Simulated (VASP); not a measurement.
# TaGe2 in VASP: notebook

TaGe2 is run at these levels: PBE; tasks: single point.

Program: VASP 6.6.1. These are calculated values, not measurements. Logs are shortened: lines on timing, memory, paths and dates and some standing lists are left out, and cuts for length are marked.

## Step 1: The cell of the first run

The cell holds a sheet with vacuum, 3 atoms: a = 4.017 Å, b = 4.017 Å, c = 18.000 Å, α = 90.00°, β = 90.00°, γ = 120.00°.

## Step 2: Single point, PBE

Contents of INCAR:

```
PREC = Accurate
ENCUT = 410
EDIFF = 1E-6
ISMEAR = 0
SIGMA = 0.1
LREAL = False
LASPH = True
NELM = 120
ALGO = Normal
ISIF = 2
LWAVE = False
LCHARG = True
LDIPOL = True
IDIPOL = 3
DIPOL = 0.5 0.5 0.500
GGA = PE
LELF = True
LVHAR = True
LVACPOTAV = True
NBANDS = 26
GGA_COMPAT = False
NELMDL = -8
```

Contents of KPOINTS:

```
regular mesh
0
Gamma
  6 6 1
```

Contents of POSCAR:

```
TaGe2
1.0
    4.0173288300      0.0000000000      0.0000000000
   -2.0086644200      3.4791089600      0.0000000000
    0.0000000000      0.0000000000     18.0000000000
Ta Ge
1 2
Direct
    0.0000000000      0.0000000000      0.5000000000
    0.6666666700      0.3333333300      0.5950709700
    0.3333333300      0.6666666700      0.4049290300
```

Potentials or basis: VASP PAW PBE potentials, release 64 (Ta_pv, Ge_d).

Command:

```bash
cat potpaw_PBE.64/Ta_pv/POTCAR potpaw_PBE.64/Ge_d/POTCAR > POTCAR
mpirun -np 1 vasp_std > vasp.out
```

OUTCAR:

```text
PREC = Accurate
   ENCUT = 410
   EDIFF = 1E-6
   ISMEAR = 0
   LREAL = False
   LASPH = True
   NELM = 120
   ISIF = 2
   GGA = PE
   NELMDL = -8

 ion  position               nearest neighbor table
   1  0.000  0.000  0.500-   2 2.88   3 2.88   2 2.88   3 2.88   2 2.88   3 2.88
   2  0.667  0.333  0.595-   1 2.88   1 2.88   1 2.88
   3  0.333  0.667  0.405-   1 2.88   1 2.88   1 2.88

  LATTYP: Found a hexagonal cell.
 ALAT       =     4.0173288300
 C/A-ratio  =     4.4805891580

  Lattice vectors:

 A1 = (   4.0173288300,   0.0000000000,   0.0000000000)
 A2 = (  -2.0086644200,   3.4791089600,   0.0000000000)
 A3 = (   0.0000000000,   0.0000000000,  18.0000000000)

Analysis of symmetry for initial positions (statically):
=====================================================================
 Subroutine PRICEL returns:
 Original cell was already a primitive cell.

 Routine SETGRP: Setting up the symmetry group for a
 hexagonal supercell.

 Subroutine GETGRP returns: Found 12 space group operations
 (whereof 12 operations were pure point group operations)
 out of a pool of 24 trial point group operations.

The static configuration has the point symmetry D_3d.

Analysis of symmetry for dynamics (positions and initial velocities):
=====================================================================
 Subroutine PRICEL returns:
 Original cell was already a primitive cell.

 Routine SETGRP: Setting up the symmetry group for a
 hexagonal supercell.

 Subroutine GETGRP returns: Found 12 space group operations
 (whereof 12 operations were pure point group operations)
 out of a pool of 24 trial point group operations.

The dynamic configuration has the point symmetry D_3d.

 Subroutine INISYM returns: Found 12 space group operations
 (whereof 12 operations are pure point group operations),
 and found     1 'primitive' translations

----------------------------------------------------------------------------------------

                                     Primitive cell

  volume of cell :     251.5810

  direct lattice vectors                    reciprocal lattice vectors
     4.017328830  0.000000000  0.000000000     0.248921620  0.143714959  0.000000000
    -2.008664420  3.479108960  0.000000000     0.000000000  0.287429917  0.000000000
     0.000000000  0.000000000 18.000000000     0.000000000  0.000000000  0.055555556

  length of vectors
     4.017328830  4.017328952 18.000000000     0.287429926  0.287429917  0.055555556

  position of ions in fractional coordinates (direct lattice)
     0.000000000  0.000000000  0.500000000
     0.666666670  0.333333330  0.595070970
     0.333333330  0.666666670  0.404929030

  ion indices of the primitive-cell ions
   primitive index   ion index
                 1           1
                 2           2
                 3           3

----------------------------------------------------------------------------------------

 KPOINTS: regular mesh

Automatic generation of k-mesh.
 Grid dimensions read from file:
 generate k-points for:    6    6    1

 Generating k-lattice:

  Cartesian coordinates                     Fractional coordinates (reciprocal lattice)
     0.041486937  0.023952493  0.000000000     0.166666667  0.000000000  0.000000000
     0.000000000  0.047904986  0.000000000     0.000000000  0.166666667  0.000000000
     0.000000000  0.000000000  0.055555556     0.000000000  0.000000000  1.000000000

  Length of vectors
     0.047904988  0.047904986  0.055555556

  Shift w.r.t. Gamma in fractional coordinates (k-lattice)
     0.000000000  0.000000000  0.000000000

 Subroutine IBZKPT returns following result:
 ===========================================

 Found      7 irreducible k-points:

 Following reciprocal coordinates:
            Coordinates               Weight
  0.000000  0.000000  0.000000      1.000000
  0.166667  0.000000  0.000000      6.000000
  0.333333  0.000000  0.000000      6.000000
  0.500000  0.000000  0.000000      3.000000
  0.166667  0.166667  0.000000      6.000000
  0.333333  0.166667  0.000000     12.000000
  0.333333  0.333333  0.000000      2.000000
   k-points           NKPTS =      7   k-points in BZ     NKDIM =      7   number of bands    NBANDS=     26
   number of dos      NEDOS =    301   number of ions     NIONS =      3
   total plane-waves  NPLWV =  94080
   dimension x,y,z NGX =    28 NGY =   28 NGZ =  120
   dimension x,y,z NGXF=    56 NGYF=   56 NGZF=  240
   ions per type =               1   2
   NGX,Y,Z   is equivalent  to a cutoff of  11.59, 11.59, 11.08 a.u.
   NGXF,Y,Z  is equivalent  to a cutoff of  23.17, 23.17, 22.17 a.u.
 SYSTEM =  unknown system
   PREC   = accura    normal or accurate (medium, high low for compatibility)
   ISTART =      0    job   : 0-new  1-cont  2-samecut
   ICHARG =      2    charge: 1-file 2-atom 10-const
   ISPIN  =      1    spin polarized calculation?
   LNONCOLLINEAR =      F non collinear calculations
   LSORBIT =      F    spin-orbit coupling
   LASPH  =      T    aspherical Exc in radial PAW
   ENCUT  =  410.0 eV  30.13 Ry    5.49 a.u.   6.63  6.63 29.72*2*pi/ulx,y,z
   NELM   =    120;   NELMIN=  2; NELMDL= -8     # of ELM steps
   EDIFF  = 0.1E-05   stopping-criterion for ELM
   LREAL  =      F    real-space projection
   EDIFFG = 0.1E-04   stopping-criterion for IOM
   NSW    =      0    number of steps for IOM
   IBRION =     -1    ionic relax: 0-MD 1-quasi-New 2-CG
   NFREE  =      0    steps in history (QN), initial steepest desc. (CG)
   ISIF   =      2    stress and relaxation
   ISYM   =      2    0-nonsym 1-usesym 2-fastsym
   POTIM  = 0.5000    time-step for ionic-motion
   TEBEG  =    0.0;   TEEND  =   0.0 temperature during run
   PSTRESS=    0.0 pullay stress
   NELECT =      39.0000    total number of electrons
   NUPDOWN=      -1.0000    fix difference up-down
   EMIN   =  10.00;   EMAX   =-10.00  energy-range for DOS
   EFERMI =   0.00;   METHOD = LEGACY
   ISMEAR =     0;   SIGMA  =   0.10  broadening in eV -4-tet -1-fermi 0-gaus
   EFERMI_NEDOS =   21; number of points for ismear=-14 and -15
   IALGO  =     38    algorithm
   IMIX   =      4    mixing-type and parameters
     AMIX     =   0.40;   BMIX     =  1.00
     AMIX_MAG =   1.60;   BMIX_MAG =  1.00
  volume/ion in A,a.u.               =      83.86       565.92
  Fermi-wavevector in a.u.,A,eV,Ry     =   0.879435  1.661891 10.522825  0.773406
  Thomas-Fermi vector in A             =   1.999658
   LORBIT       =      0    0 simple, 1 ext, 2 COOP (PROOUT), +10 PAW based schemes
   GGA     = PE    functional components
   LHFCALC =     F    Hartree Fock is set to
   AEXX    =    0.0000 exact exchange contribution
   IVDW    =     0    specifies the selected vdW correction
   LEPSILON=     F    determine dielectric tensor
   LRPA    =     F    only Hartree local field effects (RPA)
 non-spin polarized calculation
 Gauss-broadening in eV      SIGMA  =   0.10
  energy-cutoff  :      410.00
  volume of cell :      251.58
 maximum number of plane-waves:      4799
 NGX is ok and might be reduce to    28
   NGX = 13   NGY = 13   NGZ = 59

 dipolmoment           0.000000      0.000000      0.000000 electrons x Angstroem

 number of electron      39.0000015 magnetization

 dipolmoment           0.000000      0.000000     -0.000000 electrons x Angstroem

 Free energy of the ion-electron system (eV)
  ---------------------------------------------------
  ext. energy  EPLUGINS =         0.00000000
  ---------------------------------------------------
  free energy    TOTEN  =       -17.63960027 eV

  energy without entropy =      -17.63009506  energy(sigma->0) =      -17.63484767

 E-fermi :  -2.1849     XC(G=0):  -3.8877

 val. band max:       -2.1851394245   @ k =   0.1667   0.0000   0.0000
 cond. band min:      -1.8197836568   @ k =   0.3333   0.1667   0.0000
 fundamental gap:      0.3653557677
 Fermi energy:        -2.1849070052

 k-point     1 :       0.0000    0.0000    0.0000
  band No.  band energies     occupation
      1     -37.0633      2.00000
      2     -37.0633      2.00000
      3     -36.9974      2.00000
      4     -26.1811      2.00000
      5     -26.1800      2.00000
      6     -26.1756      2.00000
[... 18 lines left out ...]
     25       1.8840      0.00000
     26       2.5492      0.00000

 k-point     2 :       0.1667    0.0000    0.0000
  band No.  band energies     occupation
      1     -37.0707      2.00000
      2     -37.0652      2.00000
      3     -36.9965      2.00000
      4     -26.1804      2.00000
      5     -26.1794      2.00000
      6     -26.1754      2.00000
[... 18 lines left out ...]
     25       1.6909      0.00000
     26       2.4555      0.00000

 k-point     3 :       0.3333    0.0000    0.0000
  band No.  band energies     occupation
      1     -37.0854      2.00000
      2     -37.0690      2.00000
      3     -36.9946      2.00000
      4     -26.1790      2.00000
      5     -26.1785      2.00000
      6     -26.1752      2.00000
[... 18 lines left out ...]
     25       1.9834      0.00000
     26       2.8107      0.00000

 k-point     4 :       0.5000    0.0000    0.0000
  band No.  band energies     occupation
      1     -37.0928      2.00000
      2     -37.0709      2.00000
      3     -36.9937      2.00000
      4     -26.1783      2.00000
      5     -26.1780      2.00000
      6     -26.1763      2.00000
[... 18 lines left out ...]
     25       2.1422      0.00000
     26       2.9934      0.00000

 k-point     5 :       0.1667    0.1667    0.0000
  band No.  band energies     occupation
      1     -37.0804      2.00000
      2     -37.0694      2.00000
      3     -36.9951      2.00000
      4     -26.1793      2.00000
      5     -26.1787      2.00000
      6     -26.1750      2.00000
[... 18 lines left out ...]
     25       1.6450      0.00000
     26       2.1794      0.00000

 k-point     6 :       0.3333    0.1667    0.0000
  band No.  band energies     occupation
      1     -37.0891      2.00000
      2     -37.0746      2.00000
      3     -36.9937      2.00000
      4     -26.1783      2.00000
      5     -26.1780      2.00000
      6     -26.1761      2.00000
[... 18 lines left out ...]
     25       1.7361      0.00000
     26       2.6635      0.00000

 k-point     7 :       0.3333    0.3333    0.0000
  band No.  band energies     occupation
      1     -37.0842      2.00000
      2     -37.0842      2.00000
      3     -36.9932      2.00000
      4     -26.1778      2.00000
      5     -26.1778      2.00000
      6     -26.1766      2.00000
[... 18 lines left out ...]
     25       2.0175      0.00000
     26       2.0175      0.00000

------------------------ aborting loop because EDIFF is reached ----------------------------------------

  FORCE on cell =-STRESS in cart. coord.  units (eV):
  Direction    XX          YY          ZZ          XY          YZ          ZX
  --------------------------------------------------------------------------------------
  -------------------------------------------------------------------------------------
  Total       -8.1675322     -8.1675328     -6.7900017      0.0000000      0.0000000      0.0000000
  in kB      -52.0143912    -52.0143953    -43.2416791      0.0000001      0.0000000      0.0000000
  external PRESSURE =     -49.0901552 kB  Pullay stress =       0.0000000 kB

 VOLUME and BASIS-vectors are now :
 -----------------------------------------------------------------------------
  energy-cutoff  :      410.00
  volume of cell :      251.58
      direct lattice vectors                 reciprocal lattice vectors
     4.017328830  0.000000000  0.000000000     0.248921620  0.143714959  0.000000000
    -2.008664420  3.479108960  0.000000000     0.000000000  0.287429917  0.000000000
     0.000000000  0.000000000 18.000000000     0.000000000  0.000000000  0.055555556

 POSITION                                       TOTAL-FORCE (eV/Angst)
 -----------------------------------------------------------------------------------
      0.00000      0.00000      9.00000        -0.000000      0.000000     -0.000000
      2.00866      1.15970     10.71128        -0.000000      0.000000     -1.944126
     -0.00000      2.31941      7.28872         0.000000     -0.000000      1.944126
 -----------------------------------------------------------------------------------
    total drift:                                0.000000      0.000000      0.000000

  FREE ENERGIE OF THE ION-ELECTRON SYSTEM (eV)
  ---------------------------------------------------
  free  energy   TOTEN  =       -17.6396002734 eV

  energy  without entropy=      -17.6300950625  energy(sigma->0) =      -17.63484767

 vacuum level on the upper side and lower side of the slab         2.411         2.411
```

Wall time 40 s (1 thread of Intel Xeon 6975P-C (Granite Rapids), shared host); peak memory 0.29 GiB.

What came out:

* Free energy: -17.6396 eV
* Largest force: 1.944 eV/Å

Forces in eV/Å, atoms in the order of the input:
```
Ta   0.000  0.000  0.000
Ge   0.000  0.000 -1.944
Ge   0.000  0.000  1.944
```

Caveat: spin-orbit coupling is left out, which moves the levels of the heavy elements.

(Part 1 of 2 ends here.)
